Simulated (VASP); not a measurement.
# ZnCd5O6 in VASP: further runs

Runs on ZnCd5O6. Level: PBE. Tasks: single point.

Everything below comes from runs of VASP 6.6.1. Logs are shortened: lines on timing, memory, paths and dates and some standing lists are left out, and cuts for length are marked.

## 1. The cell of the first run

The structure is orthorhombic, space group Pmm2 (No. 25). The conventional cell has a = 3.377 Å, b = 13.881 Å, c = 3.385 Å, α = 90.00°, β = 90.00°, γ = 90.00°. Within 2.7 Å of Zn (site symmetry mm2) lie 4 O at 2.02 to 2.15 Å. Cd (site symmetry mm2) has 6 O at 2.37 to 2.39 Å within 3.1 Å. Within 3.2 Å of Cd (site symmetry m) lie 6 O at 2.39 to 2.42 Å. Within 3.0 Å of Cd (site symmetry m) lie 6 O at 2.24 to 2.44 Å. Within 3.1 Å of O (site symmetry m) lie 6 Cd at 2.36 to 2.40 Å. Within 2.8 Å of O (site symmetry m) lie 1 Zn at 2.15 Å and 5 Cd at 2.34 to 2.44 Å. Within 2.7 Å of O (site symmetry mm2) lie 2 Zn at 2.02 Å and 2 Cd at 2.24 Å. O (site symmetry mm2) has 6 Cd at 2.39 Å within 3.2 Å.

## 2. Single point, PBE

The input, INCAR:

```
SYSTEM = ZnCd5O6
PREC = Accurate
ENCUT = 520
EDIFF = 1E-6
ISMEAR = 0
SIGMA = 0.1
LREAL = .FALSE.
LASPH = .TRUE.
NELM = 60
ALGO = Fast
ISIF = 2
LWAVE = .FALSE.
LCHARG = .FALSE.
GGA = PE
NBANDS = 66
```

The input, KPOINTS:

```
regular mesh
0
G
  6 2 6
  0 0 0
```

The input, POSCAR:

```
ZnCd5O6
1.0
    3.3771769431      0.0000000000      0.0000000000
    0.0000000000     13.8814165309      0.0000000000
    0.0000000000      0.0000000000      3.3853548127
Zn Cd O
1 5 6
Direct
    0.5000000000      0.0000000000      0.4245874644
    0.0000000000      0.5000000000      0.9972037559
    0.5000000000      0.6718646864      0.4961716017
    0.0000000000      0.8405820890      0.9877544824
    0.0000000000      0.1594179110      0.9877544824
    0.5000000000      0.3281353136      0.4961716017
    0.0000000000      0.6708788535      0.9979272301
    0.5000000000      0.8463910979      0.5080724246
    0.0000000000      0.0000000000      0.0989590188
    0.5000000000      0.1536089021      0.5080724246
    0.0000000000      0.3291211465      0.9979272301
    0.5000000000      0.5000000000      0.4975571879
```

Potentials or basis: VASP PAW PBE potentials, release 64 (Zn, Cd, O).

The run is started by

```sh
cat potpaw_PBE.64/Zn/POTCAR potpaw_PBE.64/Cd/POTCAR potpaw_PBE.64/O/POTCAR > POTCAR
mpirun -np 1 vasp_std > vasp.out
```

OUTCAR:

```text
SYSTEM = ZnCd5O6
   PREC = Accurate
   ENCUT = 520
   EDIFF = 1E-6
   ISMEAR = 0
   LREAL = .FALSE.
   LASPH = .TRUE.
   NELM = 60
   ISIF = 2
   GGA = PE

 ion  position               nearest neighbor table
   1  0.500  0.000  0.425-   9 2.02   9 2.02  10 2.15   8 2.15   4 3.15   4 3.15   5 3.15   5 3.15
                             5 3.37   5 3.37   4 3.37   4 3.37
   2  0.000  0.500  0.997-   7 2.37  11 2.37  12 2.39  12 2.39  12 2.39  12 2.39   6 3.38   3 3.38
                             6 3.38   3 3.38   3 3.38   6 3.38   3 3.38   6 3.38
   3  0.500  0.672  0.496-  12 2.39   7 2.39   7 2.39   7 2.40   7 2.40   8 2.42   4 3.33   4 3.33
                             4 3.36   4 3.36   2 3.38   2 3.38   2 3.38   2 3.38
   4  0.000  0.841  0.988-   9 2.24   8 2.34   8 2.34   7 2.36   8 2.44   8 2.44   1 3.15   1 3.15
                             3 3.33   3 3.33   3 3.36   3 3.36   1 3.37   1 3.37
   5  0.000  0.159  0.988-   9 2.24  10 2.34  10 2.34  11 2.36  10 2.44  10 2.44   1 3.15   1 3.15
                             6 3.33   6 3.33   6 3.36   6 3.36   1 3.37   1 3.37
   6  0.500  0.328  0.496-  12 2.39  11 2.39  11 2.39  11 2.40  11 2.40  10 2.42   5 3.33   5 3.33
                             5 3.36   5 3.36   2 3.38   2 3.38   2 3.38   2 3.38
   7  0.000  0.671  0.998-   4 2.36   2 2.37   3 2.39   3 2.39   3 2.40   3 2.40
   8  0.500  0.846  0.508-   1 2.15   4 2.34   4 2.34   3 2.42   4 2.44   4 2.44
   9  0.000  0.000  0.099-   1 2.02   1 2.02   5 2.24   4 2.24
  10  0.500  0.154  0.508-   1 2.15   5 2.34   5 2.34   6 2.42   5 2.44   5 2.44
  11  0.000  0.329  0.998-   5 2.36   2 2.37   6 2.39   6 2.39   6 2.40   6 2.40
  12  0.500  0.500  0.498-   3 2.39   6 2.39   2 2.39   2 2.39   2 2.39   2 2.39

  LATTYP: Found a simple orthorhombic cell.
 ALAT       =     3.3771769431
 B/A-ratio  =     1.0024215106
 C/A-ratio  =     4.1103610396

  Lattice vectors:

 A1 = (  -3.3771769431,   0.0000000000,   0.0000000000)
 A2 = (   0.0000000000,   0.0000000000,   3.3853548127)
 A3 = (   0.0000000000,  13.8814165309,   0.0000000000)

Analysis of symmetry for initial positions (statically):
=====================================================================
 Subroutine PRICEL returns:
 Original cell was already a primitive cell.

 Routine SETGRP: Setting up the symmetry group for a
 simple orthorhombic supercell.

 Subroutine GETGRP returns: Found  4 space group operations
 (whereof  4 operations were pure point group operations)
 out of a pool of  8 trial point group operations.

The static configuration has the point symmetry C_2v.

Analysis of symmetry for dynamics (positions and initial velocities):
=====================================================================
 Subroutine PRICEL returns:
 Original cell was already a primitive cell.

 Routine SETGRP: Setting up the symmetry group for a
[... 146 lines left out ...]
     AMIX_MAG =   1.60;   BMIX_MAG =  1.00
  volume/ion in A,a.u.               =      13.23        89.25
  Fermi-wavevector in a.u.,A,eV,Ry     =   1.439966  2.721141 28.211697  2.073501
  Thomas-Fermi vector in A             =   2.558762
   LORBIT       =      0    0 simple, 1 ext, 2 COOP (PROOUT), +10 PAW based schemes
   GGA     = PE    functional components
   LHFCALC =     F    Hartree Fock is set to
   AEXX    =    0.0000 exact exchange contribution
   IVDW    =     0    specifies the selected vdW correction
   LEPSILON=     F    determine dielectric tensor
   LRPA    =     F    only Hartree local field effects (RPA)
 non-spin polarized calculation
 RMM-DIIS sequential band-by-band and
 Gauss-broadening in eV      SIGMA  =   0.10
  energy-cutoff  :      520.00
  volume of cell :      158.71
 maximum number of plane-waves:      4304
 NGX is ok and might be reduce to    28

 number of electron     107.9999983 magnetization

 Free energy of the ion-electron system (eV)
  ---------------------------------------------------
  ext. energy  EPLUGINS =         0.00000000
  ---------------------------------------------------
  free energy    TOTEN  =       -46.99983539 eV

  energy without entropy =      -46.99653589  energy(sigma->0) =      -46.99818564

 E-fermi :   1.7707     XC(G=0): -11.4199

 val. band max:        1.7429859116   @ k =   0.5000   0.5000   0.0000
 cond. band min:       2.1672346651   @ k =   0.0000   0.5000   0.0000
 fundamental gap:      0.4242487535
 Fermi energy:         1.7706544977

 k-point     1 :       0.0000    0.0000    0.0000
  band No.  band energies     occupation
      1     -15.6063      2.00000
      2     -15.4021      2.00000
      3     -15.3376      2.00000
      4     -15.0272      2.00000
      5     -15.0003      2.00000
      6     -14.8113      2.00000
[... 1645 lines left out ...]
     65       9.8820      0.00000
     66      10.6468      0.00000

 [... further k-points ...]

------------------------ aborting loop because EDIFF is reached ----------------------------------------

  FORCE on cell =-STRESS in cart. coord.  units (eV):
  Direction    XX          YY          ZZ          XY          YZ          ZX
  --------------------------------------------------------------------------------------
  -------------------------------------------------------------------------------------
  Total        1.3022800      1.1064861      1.1678454      0.0000000      0.0000000      0.0000000
  in kB       13.1468940     11.1702981     11.7897380      0.0000000      0.0000000      0.0000000
  external PRESSURE =      12.0356434 kB  Pullay stress =       0.0000000 kB

 VOLUME and BASIS-vectors are now :
 -----------------------------------------------------------------------------
  energy-cutoff  :      520.00
  volume of cell :      158.71
      direct lattice vectors                 reciprocal lattice vectors
     3.377176943  0.000000000  0.000000000     0.296105302  0.000000000  0.000000000
     0.000000000 13.881416531  0.000000000     0.000000000  0.072038758  0.000000000
     0.000000000  0.000000000  3.385354813     0.000000000  0.000000000  0.295390012

 POSITION                                       TOTAL-FORCE (eV/Angst)
 -----------------------------------------------------------------------------------
      1.68859      0.00000      1.43738        -0.000000     -0.000000      0.056198
      0.00000      6.94071      3.37589        -0.000000     -0.000000     -0.000502
      1.68859      9.32643      1.67972         0.000000      0.016948      0.000624
      0.00000     11.66847      3.34390        -0.000000     -0.029338      0.009259
      0.00000      2.21295      3.34390        -0.000000      0.029338      0.009259
      1.68859      4.55498      1.67972         0.000000     -0.016948      0.000624
      0.00000      9.31275      3.37834        -0.000000     -0.013266     -0.000397
      1.68859     11.74911      1.72001        -0.000000      0.018878     -0.020374
      0.00000      0.00000      0.33501        -0.000000     -0.000000     -0.032714
      1.68859      2.13231      1.72001        -0.000000     -0.018878     -0.020374
      0.00000      4.56867      3.37834        -0.000000      0.013266     -0.000397
      1.68859      6.94071      1.68441        -0.000000     -0.000000     -0.001205
 -----------------------------------------------------------------------------------
    total drift:                                0.000000      0.000000     -0.000609

  FREE ENERGIE OF THE ION-ELECTRON SYSTEM (eV)
  ---------------------------------------------------
  free  energy   TOTEN  =       -46.9998353946 eV

  energy  without entropy=      -46.9965358928  energy(sigma->0) =      -46.99818564
```

OSZICAR:

```text
N       E                     dE             d eps       ncg     rms          rms(c)
DAV:   1     0.116351360879E+04    0.11635E+04   -0.55086E+04  4224   0.183E+03
DAV:   2     0.792237301511E+02   -0.10843E+04   -0.10313E+04  4360   0.494E+02
DAV:   3    -0.525729862350E+02   -0.13180E+03   -0.12749E+03  4708   0.166E+02
DAV:   4    -0.578300319950E+02   -0.52570E+01   -0.52167E+01  4742   0.355E+01
DAV:   5    -0.578889734850E+02   -0.58941E-01   -0.58860E-01  4618   0.375E+00    0.244E+01
RMM:   6    -0.474535498338E+02    0.10435E+02   -0.43406E+01  4360   0.204E+01    0.221E+01
RMM:   7    -0.471761822744E+02    0.27737E+00   -0.30913E+00  4748   0.787E+00    0.118E+01
RMM:   8    -0.470202750698E+02    0.15591E+00   -0.86939E-01  4674   0.421E+00    0.496E+00
RMM:   9    -0.470027444336E+02    0.17531E-01   -0.17957E-01  4901   0.246E+00    0.125E+00
RMM:  10    -0.469993792227E+02    0.33652E-02   -0.60047E-02  5034   0.838E-01    0.511E-01
RMM:  11    -0.469995240999E+02   -0.14488E-03   -0.87234E-03  5105   0.300E-01    0.342E-01
RMM:  12    -0.469998861717E+02   -0.36207E-03   -0.22854E-03  4754   0.232E-01    0.943E-02
RMM:  13    -0.469998510546E+02    0.35117E-04   -0.88542E-04  4886   0.958E-02    0.535E-02
RMM:  14    -0.469998345180E+02    0.16537E-04   -0.13258E-04  4831   0.454E-02    0.371E-02
RMM:  15    -0.469998356655E+02   -0.11476E-05   -0.28505E-05  4403   0.204E-02    0.198E-02
RMM:  16    -0.469998353946E+02    0.27100E-06   -0.61546E-06  3697   0.833E-03
   1 F= -.46999835E+02 E0= -.46998186E+02  d E =-.329950E-02
```

stdout:

```text
POSCAR found type information on POSCAR ZnCdO
 POSCAR found :  3 types and      12 ions
 scaLAPACK will be used
 LDA part: xc-table for (Slater+PW92), standard interpolation
 POSCAR, INCAR and KPOINTS ok, starting setup
 FFT: planning ... GRIDC
 FFT: planning ... GRID_SOFT
 FFT: planning ... GRID
 WAVECAR not read
 entering main loop
```

It took 9.9 min on 1 thread of Oxide Virtual Turin-like, shared host; peak memory 0.41 GiB.

What came out:

```
Free energy            : -46.9998 eV
Pressure               : 1.2 GPa
Largest force          : 0.056 eV/Å
Band gap on the k mesh : zero (bands 54 and 55 overlap by 0.50 eV)
```

Forces in eV/Å, atoms in the order of the input:
```
Zn   0.000  0.000  0.056
Cd   0.000  0.000 -0.001
Cd   0.000  0.017  0.001
Cd   0.000 -0.029  0.009
Cd   0.000  0.029  0.009
Cd   0.000 -0.017  0.001
O    0.000 -0.013  0.000
O    0.000  0.019 -0.020
O    0.000  0.000 -0.033
O    0.000 -0.019 -0.020
O    0.000  0.013  0.000
O    0.000  0.000 -0.001
```

Caveat: semilocal functionals underestimate gaps, and a narrow one can read as zero.

(Part 1 of 2 ends here.)

The gap in the log of VASP goes by the Fermi energy; the results here count the filled bands.